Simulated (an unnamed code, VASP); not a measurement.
## Be4TeSe3 in VASP and in the unnamed code

```
CELL_PARAMETERS angstrom
0.00000 0.00000 -6.16215
0.00000 -6.47098 0.00000
-7.47594 0.00000 0.00000
ATOMIC_POSITIONS crystal
Be 0.63290 0.18802 0.50000
Be 0.13233 0.34212 0.26262
Be 0.13233 0.34212 0.73738
Be 0.60480 0.16153 0.00000
Be 0.10480 0.83847 0.50000
Be 0.63233 0.65788 0.76262
Be 0.13290 0.81198 0.00000
Be 0.63233 0.65788 0.23738
Te 0.99928 0.16442 0.00000
Te 0.49928 0.83558 0.50000
Se 0.99953 0.17380 0.50000
Se 0.49942 0.33521 0.24893
Se 0.49942 0.33521 0.75107
Se 0.99942 0.66479 0.74893
Se 0.49953 0.82620 0.00000
Se 0.99942 0.66479 0.25107
```

Alike in both runs: task single point; functional PBE; k mesh 2 × 2 × 2; occupations gaussian, width 0.1 eV; no spin polarisation.

|  | VASP | unnamed code |
| --- | --- | --- |
| version | VASP 6.6.1 | unnamed code |
| potentials or method | VASP PAW PBE potentials, release 64 (Be, Te, Se) | scalar-relativistic, plane waves, PAW |
| plane-wave cutoff (eV) | 520 | 420 |
| valence electrons in the cell | 64 | 144 |

The unnamed code gave:

```
gap on the k mesh at the Fermi level (eV)                     : 2.90
least direct gap on the mesh (eV)                             : 2.90
pressure (GPa)                                                : 0.1
traceless stress, the component that is largest in VASP (GPa) : 0.48
rms of the force components (eV/Å)                            : 0.010
```

Question: Which values does VASP return?

Answer: gap on the k mesh at the Fermi level (eV): 2.89; least direct gap on the mesh (eV): 2.89; pressure (GPa): 0.2; traceless stress, the component that is largest in VASP (GPa): 0.49; rms of the force components (eV/Å): 0.010.

Atom by atom the forces differ by 0.005 eV/Å (rms over components). The functional is the same, so the differences come from potentials, cutoffs and numerics. VASP's potentials hold 64 valence electrons a cell and the unnamed code's 144, so a difference there can come from the potentials and not from the codes.

The k mesh is coarse, so the values compare programs but aren't converged. Neither program's run includes spin-orbit coupling.

How long it took:

|  | VASP | unnamed code |
| --- | --- | --- |
| wall time | not given | 9.3 s |
| run on | 1 core | 1 thread |
| processor | AMD EPYC 7R13 (Zen 3) | Intel Xeon Platinum 8488C (Sapphire Rapids) |
| launch command | `mpirun -np 1 vasp_std > vasp.out` | `dft run input.yaml --threads 1 --pin off --max-ram 2560MiB --backend cpu --events-out ev --progress --plain --runs-dir out` |

Each run was timed once on a shared host, so it is rough. A run may also have computed things that aren't shown. The unnamed code was a development build. These times show the scale of the cost.
